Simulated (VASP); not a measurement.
Input of a VASP 6.6.1 run:

INCAR

```
SYSTEM = CdAu
PREC = Accurate
ENCUT = 520
EDIFF = 1E-6
ISMEAR = -1
SIGMA = 0.05
LREAL = .FALSE.
LASPH = .TRUE.
NELM = 60
ALGO = Normal
ISIF = 2
LWAVE = .FALSE.
LCHARG = .FALSE.
GGA = PS
NBANDS = 18
```

Contents of KPOINTS:

```
Automatic mesh
0
G
  9 9 9
  0 0 0
```

The input POSCAR:

```
CdAu
1.0
    3.3200000000      0.0000000000      0.0000000000
    0.0000000000      3.3200000000      0.0000000000
    0.0000000000      0.0000000000      3.3200000000
Cd Au
1 1
Direct
    0.4400000000      0.4400000000      0.4400000000
    0.0600000000      0.0600000000      0.0600000000
```

Potentials or basis: VASP PAW PBE potentials, release 64 (Cd, Au).

Launch:

```console
$ cat potpaw_PBE.64/Cd/POTCAR potpaw_PBE.64/Au/POTCAR > POTCAR
$ mpirun -np 1 vasp_std > vasp.out
```

What does it give for the pressure?

33.3 GPa.

Predict the largest force.

9.656 eV/Å.

Forces in eV/Å, atoms in the order of the input:
```
Cd   5.575  5.575  5.575
Au  -5.575 -5.575 -5.575
```

Caveat: the cell differs from its parent crystal (shortest bond scaled by 0.76); the PAW data sets were made with another functional, which shifts forces and pressure a little.

Cost: the PBEsol single point behind this (2 atoms in its input) took 1.8 min of wall time on one MPI rank of AMD EPYC 7R13. The host was shared, so the time is rough.
